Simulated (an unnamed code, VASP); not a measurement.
**MgO: VASP beside the unnamed code**

INCAR

```
SYSTEM = MgO
ALGO     = Normal         ! electronic algorithm
EDIFF    = 1E-6           ! SCF threshold, eV
EDIFFG   = -0.01          ! ionic threshold
ENCUT    = 600            ! plane-wave cutoff, eV
GGA      = PE             ! functional
IBRION   = 2              ! ionic algorithm
ISIF     = 3              ! what is computed and relaxed
ISMEAR   = 0              ! smearing method
LASPH    = .True.         ! aspherical terms in the spheres
LCHARG   = .False.        ! write CHGCAR
LREAL    = .False.        ! projectors in reciprocal space
LWAVE    = .False.        ! write WAVECAR
NELM     = 80             ! most SCF steps
NSW      = 100            ! ionic steps
PREC     = Accurate       ! precision mode
SIGMA    = 0.02           ! smearing width, eV
```

KPOINTS

```
k-points
0
Gamma
  6 6 8
  0 0 0
```

File POSCAR:

```
MgO
1.0
    4.6567175106      0.0000000000      0.0000000000
    0.0000000000      4.6567175106      0.0000000000
    0.0000000000      0.0000000000      3.6032364820
Mg O
1 1
Direct
    0.5000000000      0.5000000000      0.0000000000
    0.5000000000      0.5000000000      0.5000000000
```

Input for the unnamed code:

```yaml
crystal:
  lattice:
    - [4.6567175106, 0.0, 0.0]
    - [0.0, 4.6567175106, 0.0]
    - [0.0, 0.0, 3.603236482]
  atoms:
    - { symbol: Mg, position: [0.5, 0.5, 0.0] }
    - { symbol: O, position: [0.5, 0.5, 0.5] }
basis:
  ecutwfc: 420
kpoints:
  mp_grid: { grid: [6, 6, 8] }
hamiltonian:
  xc: pbe
scf:
  occupations: { method: gaussian, width: 0.02 }
output:
  forces: true
  stress: true
  eigenvalues: true
  write_density: true
  write_potential: true
  elf: true
  volumetric_format: npy
relax:
  adjacent_minimum: "off"
  f_tol: 0.01
  max_steps: 80
  cell: { stress_tol: 0.05 }
```

Alike in both runs: task relaxation of cell and atoms; functional PBE; k mesh 6 × 6 × 8; occupations gaussian, width 0.02 eV; no spin polarisation.

```csv
,VASP,unnamed code
version,VASP 6.6.1,unnamed code
potentials or method,"VASP PAW PBE potentials, release 64 (Mg, O), cutoff 600 eV","scalar-relativistic, plane waves, PAW"
valence electrons in the cell,8,16
```

The unnamed code gave:

| Quantity | Value |
| --- | --- |
| gap on the k mesh at the Fermi level, each at its own relaxed structure (eV) | 2.37 |
| relaxed volume (Å³/atom) | 50.63 |
| relaxed cell length with the largest relative difference (Å) | 5.299 |

What did VASP give for the same quantities?

gap on the k mesh at the Fermi level, each at its own relaxed structure (eV): 2.30; relaxed volume (Å³/atom): 48.03; relaxed cell length with the largest relative difference (Å): 5.161.

One of these differences is far larger than is usual between the two programs; its cause wasn't traced. VASP's potentials hold 8 valence electrons a cell and the unnamed code's 16, so a difference there can come from the potentials and not from the codes. The unnamed code's warnings: xc potential rough in thin density.

Noted on VASP's run: the volume moved by over 15 %.

Cost of the runs:

|  | VASP | unnamed code |
| --- | --- | --- |
| wall time | not given | 50 s |
| run on | 1 core | 1 thread |
| processor | AMD EPYC 9R45 (Zen 5) | Arm Neoverse V2 |
| launch command | `mpirun -np 1 vasp_std > vasp.out` | `dft run input.yaml --threads 1 --pin off --max-ram 2048MiB --backend cpu --events-out ev --progress --plain --runs-dir out` |

Each time is that of a single run on a host shared with other jobs, which can slow it. The unnamed code's time covers its whole relaxation, of 17 steps. The unnamed code was a development build.
